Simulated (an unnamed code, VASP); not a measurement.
**One calculation of KHAu2, two programs**

```
K H Au
1.0
    -3.02062    3.02062    3.62794
     3.02062   -3.02062    3.62794
     3.02062    3.02062   -3.62794
K H Au
2 2 4
Cartesian
  0.0000 0.0000 1.8140
  0.0000 0.0000 5.4419
  0.0000 3.0206 0.0000
  3.0206 0.0000 0.0000
  0.8506 3.8712 0.0000
  2.1700 0.8506 0.0000
  2.1700 -0.8506 3.6279
  0.8506 2.1700 3.6279
```

Alike in both runs: task relaxation of cell and atoms; functional PBE; k mesh 4 × 4 × 4; no spin polarisation.

```csv
,VASP,unnamed code
version,VASP 6.6.1,unnamed code
potentials or method,"VASP PAW PBE potentials, release 64 (K_sv, H, Au), cutoff 600 eV",PAW plane waves
occupations,"fermi-dirac, width 0.1 eV",fermi-dirac
valence electrons in the cell,64,96
```

The unnamed code gave:

* gap on the k mesh at the Fermi level, each at its own relaxed structure (eV): none
* relaxed volume (Å³/atom): 22.61
* relaxed cell length with the largest relative difference (Å): 7.026

Problem. What did VASP give for the same quantities?

Solution. gap on the k mesh at the Fermi level, each at its own relaxed structure (eV): none; relaxed volume (Å³/atom): 22.35; relaxed cell length with the largest relative difference (Å): 6.966.

A gap of «none» marks a metal or a gap that the smearing closes. VASP's potentials hold 64 valence electrons a cell and the unnamed code's 96, so a difference there can come from the potentials and not from the codes.

The k mesh is coarse, so the values compare programs but aren't converged. Neither program's run includes spin-orbit coupling. Noted on VASP's run: the volume moved by over 15 %.

How long it took:

|  | VASP | unnamed code |
| --- | --- | --- |
| wall time | not given | 197 s |
| run on | 1 core | 1 thread |
| processor | Intel Xeon Platinum 8259CL (Skylake/Cascade Lake) | Arm Neoverse V1 |
| launch command | `mpirun -np 1 vasp_std > vasp.out` | `dft run input.yaml --threads 1 --pin off --max-ram 2560MiB --backend cpu --events-out ev --progress --plain --runs-dir out` |

Each run was timed once on a host shared with other jobs, which can slow it. The unnamed code's time covers its whole relaxation, of 25 steps. The unnamed code was a development build. These times show the scale of the cost.
